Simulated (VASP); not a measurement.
# K (Pmmm) in VASP: single point with revPBE

Aim: the single point of K with revPBE.

Everything below comes from runs of VASP 6.6.1. Logs are shortened: lines on timing, memory, paths and dates and some standing lists are left out, and cuts for length are marked.

### Step 1. The cell of the first run

It takes space group Pmmm (No. 47, orthorhombic). Conventional cell: a = 3.955 Å, b = 4.310 Å, c = 4.548 Å, α = 90.00°, β = 90.00°, γ = 90.00°. K (site symmetry mmm) has 6 K at 3.95 to 4.55 Å within 5.2 Å.

### Step 2. Single point, revPBE

File INCAR:

```
SYSTEM = K
  ALGO = Normal
  EDIFF = 1E-6
  ENCUT = 500
  GGA = RE
  GGA_COMPAT = .FALSE.
  ISIF = 2
  ISMEAR = 0
  LASPH = .TRUE.
  LCHARG = .TRUE.
  LELF = .TRUE.
  LREAL = .FALSE.
  LVHAR = .TRUE.
  LWAVE = .FALSE.
  NBANDS = 10
  NELM = 120
  PREC = Accurate
  SIGMA = 0.15
```

File KPOINTS:

```
k-points
0
G
  10 10 10
  0 0 0
```

File POSCAR:

```
K
1.0
    3.9548282321      0.0000000000      0.0000000000
    0.0000000000      4.3104394900      0.0000000000
    0.0000000000      0.0000000000      4.5475136620
K
1
Direct
    0.0000000000      0.0000000000      0.0000000000
```

Potentials or basis: VASP PAW PBE potentials, release 64 (K_sv).

Launch:

```console
cat potpaw_PBE.64/K_sv/POTCAR > POTCAR
mpirun -np 1 vasp_std > vasp.out
```

OUTCAR:

```text
SYSTEM = K
   EDIFF = 1E-6
   ENCUT = 500
   GGA = RE
   ISIF = 2
   ISMEAR = 0
   LASPH = .TRUE.
   LREAL = .FALSE.
   NELM = 120
   PREC = Accurate

 ion  position               nearest neighbor table
   1  0.000  0.000  0.000-

  LATTYP: Found a simple orthorhombic cell.
 ALAT       =     3.9548282321
 B/A-ratio  =     1.0899182561
 C/A-ratio  =     1.1498637602

  Lattice vectors:

 A1 = (   3.9548282321,   0.0000000000,   0.0000000000)
 A2 = (   0.0000000000,   4.3104394900,   0.0000000000)
 A3 = (   0.0000000000,   0.0000000000,   4.5475136620)

Analysis of symmetry for initial positions (statically):
=====================================================================
 Subroutine PRICEL returns:
 Original cell was already a primitive cell.

 Routine SETGRP: Setting up the symmetry group for a
 simple orthorhombic supercell.

 Subroutine GETGRP returns: Found  8 space group operations
 (whereof  8 operations were pure point group operations)
 out of a pool of  8 trial point group operations.

The static configuration has the point symmetry D_2h.

Analysis of symmetry for dynamics (positions and initial velocities):
=====================================================================
 Subroutine PRICEL returns:
 Original cell was already a primitive cell.

 Routine SETGRP: Setting up the symmetry group for a
 simple orthorhombic supercell.

 Subroutine GETGRP returns: Found  8 space group operations
 (whereof  8 operations were pure point group operations)
 out of a pool of  8 trial point group operations.

The dynamic configuration has the point symmetry D_2h.

 Subroutine INISYM returns: Found  8 space group operations
 (whereof  8 operations are pure point group operations),
 and found     1 'primitive' translations

----------------------------------------------------------------------------------------

                                     Primitive cell

  volume of cell :      77.5217

  direct lattice vectors                    reciprocal lattice vectors
     3.954828232  0.000000000  0.000000000     0.252855482  0.000000000  0.000000000
     0.000000000  4.310439490  0.000000000     0.000000000  0.231994905  0.000000000
     0.000000000  0.000000000  4.547513662     0.000000000  0.000000000  0.219900384

  length of vectors
     3.954828232  4.310439490  4.547513662     0.252855482  0.231994905  0.219900384

[... 82 lines left out ...]
   IBRION =     -1    ionic relax: 0-MD 1-quasi-New 2-CG
   NFREE  =      0    steps in history (QN), initial steepest desc. (CG)
   ISIF   =      2    stress and relaxation
   ISYM   =      2    0-nonsym 1-usesym 2-fastsym
   POTIM  = 0.5000    time-step for ionic-motion
   TEBEG  =    0.0;   TEEND  =   0.0 temperature during run
   PSTRESS=    0.0 pullay stress
   NELECT =       9.0000    total number of electrons
   NUPDOWN=      -1.0000    fix difference up-down
   EMIN   =  10.00;   EMAX   =-10.00  energy-range for DOS
   EFERMI =   0.00;   METHOD = LEGACY
   ISMEAR =     0;   SIGMA  =   0.15  broadening in eV -4-tet -1-fermi 0-gaus
   EFERMI_NEDOS =   21; number of points for ismear=-14 and -15
   IALGO  =     38    algorithm
   IMIX   =      4    mixing-type and parameters
     AMIX     =   0.40;   BMIX     =  1.00
     AMIX_MAG =   1.60;   BMIX_MAG =  1.00
  volume/ion in A,a.u.               =      77.52       523.14
  Fermi-wavevector in a.u.,A,eV,Ry     =   0.798634  1.509200  8.678023  0.637817
  Thomas-Fermi vector in A             =   1.905583
   LORBIT       =      0    0 simple, 1 ext, 2 COOP (PROOUT), +10 PAW based schemes
   GGA     = RE    functional components
   LHFCALC =     F    Hartree Fock is set to
   AEXX    =    0.0000 exact exchange contribution
   IVDW    =     0    specifies the selected vdW correction
   LEPSILON=     F    determine dielectric tensor
   LRPA    =     F    only Hartree local field effects (RPA)
 non-spin polarized calculation
 Gauss-broadening in eV      SIGMA  =   0.15
  energy-cutoff  :      500.00
  volume of cell :       77.52
 maximum number of plane-waves:      1994
 NGX is ok and might be reduce to    30

 number of electron       9.0000000 magnetization

 Free energy of the ion-electron system (eV)
  ---------------------------------------------------
  ext. energy  EPLUGINS =         0.00000000
  ---------------------------------------------------
  free energy    TOTEN  =        -0.81615537 eV

  energy without entropy =       -0.80743572  energy(sigma->0) =       -0.81179554

 E-fermi :  -0.0839     XC(G=0):  -5.4004

 val. band max:       -0.1012575810   @ k =   0.1000   0.3000   0.4000
 cond. band min:      -0.0810381239   @ k =   0.0000   0.1000   0.5000
 fundamental gap:      0.0202194571
 Fermi energy:        -0.0838888285

 k-point     1 :       0.0000    0.0000    0.0000
  band No.  band energies     occupation
      1     -32.5627      2.00000
      2     -15.9748      2.00000
      3     -15.9670      2.00000
      4     -15.9481      2.00000
      5      -2.1743      2.00000
      6       2.6160      0.00000
      7       2.9388      0.00000
      8       5.3670      0.00000
      9       5.8668      0.00000
     10       6.2061      0.00000
[... 287 lines left out ...]
 k-point    24 :       0.5000    0.3000    0.0000
  band No.  band energies     occupation
      1     -32.5482      2.00000
      2     -16.1183      2.00000
      3     -15.9997      2.00000
      4     -15.9524      2.00000
      5       0.7091      0.00000
      6       1.1719      0.00000
      7       3.0451      0.00000
      8       3.5368      0.00000
      9       4.3138      0.00000
     10       5.1817      0.00000

 [... further k-points ...]

------------------------ aborting loop because EDIFF is reached ----------------------------------------

  FORCE on cell =-STRESS in cart. coord.  units (eV):
  Direction    XX          YY          ZZ          XY          YZ          ZX
  --------------------------------------------------------------------------------------
  -------------------------------------------------------------------------------------
  Total        0.5870148      0.0711470     -0.1480112      0.0000000      0.0000000      0.0000000
  in kB       12.1321119      1.4704285     -3.0590167      0.0000000      0.0000000      0.0000000
  external PRESSURE =       3.5145079 kB  Pullay stress =       0.0000000 kB

 VOLUME and BASIS-vectors are now :
 -----------------------------------------------------------------------------
  energy-cutoff  :      500.00
  volume of cell :       77.52
      direct lattice vectors                 reciprocal lattice vectors
     3.954828232  0.000000000  0.000000000     0.252855482  0.000000000  0.000000000
     0.000000000  4.310439490  0.000000000     0.000000000  0.231994905  0.000000000
     0.000000000  0.000000000  4.547513662     0.000000000  0.000000000  0.219900384

 POSITION                                       TOTAL-FORCE (eV/Angst)
 -----------------------------------------------------------------------------------
      0.00000      0.00000      0.00000         0.000000      0.000000      0.000000
 -----------------------------------------------------------------------------------
    total drift:                                0.000000      0.000000      0.000000

  FREE ENERGIE OF THE ION-ELECTRON SYSTEM (eV)
  ---------------------------------------------------
  free  energy   TOTEN  =        -0.8161553703 eV

  energy  without entropy=       -0.8074357164  energy(sigma->0) =       -0.81179554
```

OSZICAR:

```text
N       E                     dE             d eps       ncg     rms          rms(c)
DAV:   1     0.462946999759E+02    0.46295E+02   -0.34863E+03  4320   0.661E+02
DAV:   2     0.806635726747E+00   -0.45488E+02   -0.44816E+02  4660   0.189E+02
DAV:   3    -0.753006623209E+00   -0.15596E+01   -0.15535E+01  6600   0.285E+01
DAV:   4    -0.812411804660E+00   -0.59405E-01   -0.59309E-01  5920   0.463E+00
DAV:   5    -0.813699752533E+00   -0.12879E-02   -0.12877E-02  6696   0.530E-01    0.162E+00
DAV:   6    -0.815018736603E+00   -0.13190E-02   -0.17920E-03  6530   0.271E-01    0.100E+00
DAV:   7    -0.816040697326E+00   -0.10220E-02   -0.40761E-03  6586   0.419E-01    0.758E-02
DAV:   8    -0.816142169791E+00   -0.10147E-03   -0.16547E-04  5354   0.153E-01    0.275E-02
DAV:   9    -0.816156741121E+00   -0.14571E-04   -0.51284E-05  6448   0.475E-02    0.801E-03
DAV:  10    -0.816155205350E+00    0.15358E-05   -0.28169E-06  5666   0.166E-02    0.151E-03
DAV:  11    -0.816155370311E+00   -0.16496E-06   -0.21063E-07  2854   0.315E-03
   1 F= -.81615537E+00 E0= -.81179554E+00  d E =-.871965E-02
```

Wall time 1.7 min (1 thread of Intel Xeon (Emerald Rapids), shared host); peak memory 0.28 GiB.

What came out:

| Quantity | Value |
| --- | --- |
| Free energy | -0.8162 eV |
| Pressure | 0.4 GPa |
| Band gap on the k mesh | zero (an odd number of electrons rules out a gap without spin polarisation) |

Caveat: the PAW data sets were made with another functional, which shifts forces and pressure a little.

The gap in the log of VASP goes by the Fermi energy; the results here count the filled bands.